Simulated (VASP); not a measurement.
A run of VASP 6.6.1 is set up as follows.

File INCAR:

```
SYSTEM = SrCl2
PREC = Accurate
ENCUT = 400
EDIFF = 1E-6
ISMEAR = -1
SIGMA = 0.05
LREAL = Auto
LASPH = .TRUE.
NELM = 120
ALGO = Normal
ISIF = 2
LWAVE = .FALSE.
LCHARG = .FALSE.
GGA = PS
NBANDS = 438
ISYM = -1
GGA_COMPAT = .FALSE.
KPAR = 1
```

File KPOINTS:

```
explicit points
1
Reciprocal
  0.25000000   0.25000000   0.25000000 1
```

File POSCAR:

```
SrCl2
1.0
   13.8162160000      0.0000000000      0.0000000000
    0.0000000000     13.8162160000      0.0000000000
    0.0000000000      0.0000000000     13.8162160000
Cl Sr
64 32
Direct
    0.3731370000      0.1288820000      0.1287370000
    0.3713730000      0.1294520000      0.6285280000
    0.3713720000      0.6286760000      0.1293000000
    0.8655110000      0.1345280000      0.1343850000
    0.8711670000      0.1288820000      0.6267600000
    0.8711690000      0.6269000000      0.1287380000
    0.8706160000      0.6286770000      0.6285330000
    0.1217490000      0.3770960000      0.1327620000
    0.1199570000      0.3662780000      0.6348900000
    0.1338080000      0.8662270000      0.1311430000
    0.1165790000      0.8834600000      0.6143660000
    0.6218890000      0.3781660000      0.1246900000
    0.6234340000      0.3766250000      0.6250700000
    0.6229440000      0.8783020000      0.1327760000
    0.6337690000      0.8801020000      0.6349070000
    0.1217470000      0.1329090000      0.3769500000
    0.1338140000      0.1312860000      0.8660810000
    0.1199580000      0.6350400000      0.3661290000
    0.1165830000      0.6145080000      0.8833140000
    0.6218880000      0.1248370000      0.3780190000
    0.6229480000      0.1329180000      0.8781550000
    0.6234330000      0.6252140000      0.3764750000
    0.6337770000      0.6350480000      0.8799540000
    0.1122180000      0.8878520000      0.8877060000
    0.1208650000      0.1289350000      0.1287860000
    0.1221320000      0.1225080000      0.6237070000
    0.1221300000      0.6238560000      0.1223600000
    0.1569070000      0.6039640000      0.6038130000
    0.6212700000      0.1295530000      0.1294060000
    0.6216540000      0.1273290000      0.6283780000
    0.6216530000      0.6285250000      0.1271810000
    0.5712320000      0.6294260000      0.6292730000
    0.3748340000      0.3766260000      0.3764750000
    0.3650050000      0.3662920000      0.8799490000
    0.3649960000      0.8800970000      0.3661420000
    0.3855420000      0.8834590000      0.8833110000
    0.8752170000      0.3781630000      0.3780180000
    0.8671360000      0.3771060000      0.8781560000
    0.8671280000      0.8783000000      0.3769650000
    0.8687730000      0.8662570000      0.8661160000
    0.3715280000      0.3783940000      0.1271740000
    0.3706440000      0.4288600000      0.6292720000
    0.3761830000      0.8779180000      0.1223620000
    0.3960590000      0.8432000000      0.6038580000
    0.8704990000      0.3787690000      0.1294080000
    0.8727310000      0.3783980000      0.6283780000
    0.8711030000      0.8791720000      0.1288100000
    0.8775330000      0.8779200000      0.6237270000
    0.3715260000      0.1273230000      0.3782460000
    0.3761870000      0.1225100000      0.8777690000
    0.3706450000      0.6294240000      0.4287000000
    0.3960730000      0.6040100000      0.8430440000
    0.8704970000      0.1295540000      0.3786260000
    0.8711070000      0.1289510000      0.8790300000
    0.8727280000      0.6285230000      0.3782540000
    0.8775380000      0.6238710000      0.8777760000
    0.1256960000      0.3825050000      0.3823560000
    0.1059100000      0.3647870000      0.8939850000
    0.1059040000      0.8941330000      0.3646430000
    0.2457230000      0.7542970000      0.7541550000
    0.6331840000      0.3668640000      0.3667200000
    0.6175360000      0.3825160000      0.8742030000
    0.6175270000      0.8743460000      0.3823760000
    0.6352650000      0.8941430000      0.8940030000
    0.3618420000      0.6382520000      0.6380870000
    0.9908530000      0.0091910000      0.5000100000
    0.9908580000      0.5001490000      0.0090450000
    0.9959250000      0.5004760000      0.5003350000
    0.4998920000      0.0091940000      0.0090470000
    0.4995710000      0.0041450000      0.5003380000
    0.4995730000      0.5004800000      0.0039890000
    0.5171530000      0.4829000000      0.4827550000
    0.2412750000      0.2403940000      0.0055180000
    0.2420480000      0.2477890000      0.5007850000
    0.2393840000      0.7606580000      0.9905050000
    0.2224780000      0.7775550000      0.4758120000
    0.7522220000      0.2478340000      0.0035930000
    0.7506090000      0.2494570000      0.5033270000
    0.7596560000      0.7587690000      0.0055310000
    0.7522620000      0.7579870000      0.5008010000
    0.2412700000      0.0056660000      0.2402490000
    0.2393900000      0.9906460000      0.7605150000
    0.2420520000      0.5009250000      0.2476450000
    0.2224790000      0.4759540000      0.7774080000
    0.7522190000      0.0037390000      0.2476910000
    0.7596550000      0.0056730000      0.7586320000
    0.7506060000      0.5034680000      0.2493100000
    0.7522720000      0.5009400000      0.7578440000
    0.9963120000      0.2478250000      0.2476800000
    0.9943800000      0.2403980000      0.7586200000
    0.9943760000      0.7587610000      0.2402580000
    0.0093950000      0.7606800000      0.7605410000
    0.4965760000      0.2494520000      0.2493070000
    0.4991220000      0.2478030000      0.7578430000
    0.4991150000      0.7579870000      0.2476550000
    0.5241070000      0.7775620000      0.7774260000
```

Potentials or basis: VASP PAW PBE potentials, release 64 (Cl, Sr_sv).

Launch:

```console
$ cat potpaw_PBE.64/Cl/POTCAR potpaw_PBE.64/Sr_sv/POTCAR > POTCAR
$ mpirun -np 4 vasp_std > vasp.out
```

Question: Predict the band gap on the k mesh.

Answer: 4.41 eV.

Question: Predict the largest force.

Answer: 0.025 eV/Å.

Question: What does it give for the pressure?

Answer: 0.9 GPa.

Forces in eV/Å, atoms in the order of the input:
```
Cl   0.001  0.000  0.000
Cl  -0.002 -0.005  0.002
Cl  -0.002  0.002 -0.005
Cl   0.008 -0.008 -0.008
Cl   0.000  0.000 -0.001
Cl   0.000 -0.001  0.000
Cl   0.005  0.002  0.002
Cl   0.000 -0.002 -0.005
Cl  -0.002  0.001 -0.006
Cl  -0.008  0.008 -0.006
Cl  -0.001  0.001  0.008
Cl   0.002 -0.002  0.001
Cl   0.001  0.000  0.008
Cl   0.002  0.000 -0.005
Cl  -0.001  0.002 -0.007
Cl   0.000 -0.005 -0.002
Cl  -0.008 -0.007  0.008
Cl  -0.002 -0.007  0.001
Cl  -0.001  0.008  0.001
Cl   0.002  0.002 -0.002
Cl   0.002 -0.005  0.000
Cl   0.001  0.008  0.000
Cl  -0.001 -0.007  0.002
Cl  -0.015  0.015  0.015
Cl  -0.014 -0.009 -0.009
Cl   0.002 -0.002  0.006
Cl   0.002  0.006 -0.002
Cl  -0.005  0.001  0.001
Cl   0.003  0.001  0.001
Cl   0.001 -0.004  0.001
Cl   0.001  0.001 -0.004
Cl   0.019  0.000  0.000
Cl  -0.009 -0.001  0.000
Cl   0.006  0.001  0.002
Cl   0.006  0.002  0.001
Cl  -0.008  0.001  0.001
Cl  -0.001 -0.002 -0.002
Cl   0.005 -0.002  0.000
Cl   0.005  0.000 -0.002
Cl   0.006  0.008  0.008
Cl  -0.001 -0.001 -0.004
Cl   0.000 -0.019  0.000
Cl  -0.006 -0.002 -0.002
Cl  -0.001  0.005  0.001
Cl  -0.001 -0.003  0.001
Cl   0.004 -0.001  0.001
Cl   0.009  0.014 -0.009
Cl   0.003 -0.002  0.006
Cl  -0.001 -0.004 -0.001
Cl  -0.006 -0.002 -0.002
Cl   0.000  0.000 -0.019
Cl  -0.001  0.001  0.005
Cl  -0.001  0.001 -0.003
Cl   0.009 -0.009  0.014
Cl   0.004  0.001 -0.001
Cl   0.003  0.006 -0.002
Cl   0.002 -0.004 -0.003
Cl  -0.008 -0.009  0.007
Cl  -0.007  0.007 -0.009
Cl  -0.008  0.008  0.008
Cl   0.008 -0.008 -0.007
Cl   0.004 -0.003 -0.002
Cl   0.004 -0.002 -0.003
Cl   0.009  0.007  0.007
Sr   0.005 -0.006 -0.006
Sr  -0.003  0.003 -0.004
Sr  -0.003 -0.004  0.003
Sr  -0.006  0.004  0.004
Sr   0.004  0.003  0.003
Sr  -0.004  0.006  0.004
Sr  -0.004  0.004  0.006
Sr  -0.003  0.003  0.003
Sr   0.004  0.006  0.005
Sr   0.008  0.011  0.002
Sr   0.016 -0.016  0.002
Sr   0.006 -0.005  0.010
Sr  -0.005  0.005  0.000
Sr  -0.002  0.001 -0.002
Sr  -0.007 -0.004  0.005
Sr  -0.012 -0.007  0.002
Sr   0.004  0.005  0.006
Sr   0.016  0.001 -0.016
Sr   0.008  0.002  0.011
Sr   0.006  0.010 -0.006
Sr  -0.006  0.000  0.005
Sr  -0.006  0.005 -0.004
Sr  -0.002 -0.002  0.001
Sr  -0.012  0.002 -0.007
Sr   0.000  0.005  0.005
Sr  -0.005  0.006 -0.004
Sr  -0.005 -0.004  0.006
Sr  -0.001 -0.016 -0.016
Sr   0.002  0.001  0.001
Sr  -0.003  0.011 -0.007
Sr  -0.002 -0.007  0.011
Sr  -0.009 -0.005 -0.005
```

Caveat: the PAW data sets were made with another functional, which shifts forces and pressure a little.

Cost: the PBEsol single point behind this (96 atoms in its input) needed 12 min (wall time) on 4 MPI ranks of AMD EPYC 7R13 (Zen 3). The host was shared with other jobs.
